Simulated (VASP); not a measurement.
The system is ZnS.

```
Zn S
1.0
     3.81100    0.00000    0.00000
    -1.90550    3.30042    0.00000
     0.00000    0.00000    6.23400
Zn S
2 2
Direct
  0.66667 0.33333 0.50000
  0.33333 0.66667 0.00000
  0.66667 0.33333 0.88500
  0.33333 0.66667 0.38500
```

Base run:

```yaml
Program: VASP 6.6.1
Functional: PBE0
Potentials_or_basis: VASP PAW PBE potentials, release 64 (Zn, S)
Cutoff: 520 eV
k_mesh: 6 × 6 × 4
Occupations: gaussian, width 0.01 eV
Spin: no spin polarisation
```

Its results: band gap on the k mesh 4.13 eV; pressure 1.4 GPa; largest force 0.328 eV/Å.

Q: The run is repeated on the same cell with these changes: functional from PBE0 to HSE06; further incar settings from ALGO = Normal; EDIFF = 1e-06; NBANDS = 26 to ALGO = Normal; EDIFF = 1e-07; NBANDS = 26. What comes out?

A: Band gap on the k mesh 3.46 eV; pressure 1.7 GPa; largest force 0.328 eV/Å.

Caveats: the PAW data sets were made with another functional, which shifts forces and pressure a little.

Wall times with 4 atoms in the input: PBE0 single point, 35 min; HSE06 single point, 40 min. They ran on 4 MPI ranks of Intel Xeon 6975P-C (Granite Rapids). The times give a sense of scale, and aren't a controlled comparison. The hosts were shared with other jobs, which can slow a run.
